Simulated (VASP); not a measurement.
Set up this calculation in VASP 6.6.1, as the native input.

```yaml
Task: single point
Functional: PBE
Dispersion: D3(BJ)
Potentials_or_basis: VASP PAW PBE potentials, release 64 (Zr_sv, O)
Cutoff: 520 eV
k_mesh: 12 × 12 × 1
Occupations: gaussian, width 0.02 eV
Spin: no spin polarisation
Dipole_correction: yes
Further_INCAR_settings: ALGO = Normal; EDIFF = 1e-06; NBANDS = 19; NELMDL = -8
```

The structure of ZrO2 lies in POSCAR:

```
ZrO2
1.0
    3.1337795818      0.0000000000      0.0000000000
   -1.5668897909      2.7139327277      0.0000000000
    0.0000000000      0.0000000000     32.0000000000
Zr O
1 2
Direct
    0.0000000000      0.0000000000      0.5000000000
    0.3333333333      0.6666666667      0.5364368440
    0.3333333333      0.6666666667      0.4635631560
```

These files were run (other wordings do the same):

INCAR

```
SYSTEM = ZrO2
PREC = Accurate
ENCUT = 520
EDIFF = 1E-6
ISMEAR = 0
SIGMA = 0.02
LREAL = .FALSE.
LASPH = .TRUE.
NELM = 120
ALGO = Normal
ISIF = 2
LWAVE = .FALSE.
LCHARG = .FALSE.
LDIPOL = .TRUE.
IDIPOL = 3
DIPOL = 0.5 0.5 0.500
GGA = PE
IVDW = 12
NBANDS = 19
GGA_COMPAT = .FALSE.
NELMDL = -8
```

KPOINTS

```
regular mesh
0
G
  12 12 1
  0 0 0
```

Potentials or basis: VASP PAW PBE potentials, release 64 (Zr_sv, O).

Run with:

```sh
$ cat potpaw_PBE.64/Zr_sv/POTCAR potpaw_PBE.64/O/POTCAR > POTCAR
$ mpirun -np 1 vasp_std > vasp.out
```

It gave:

* Largest force: 0.032 eV/Å
* Band gap on the k mesh: 1.73 eV (least direct gap 1.85 eV)
* Dispersion energy per atom: -0.129 eV

It took 98 s on 1 thread of Intel Xeon 8481C (shared host), peak memory 0.42 GiB.
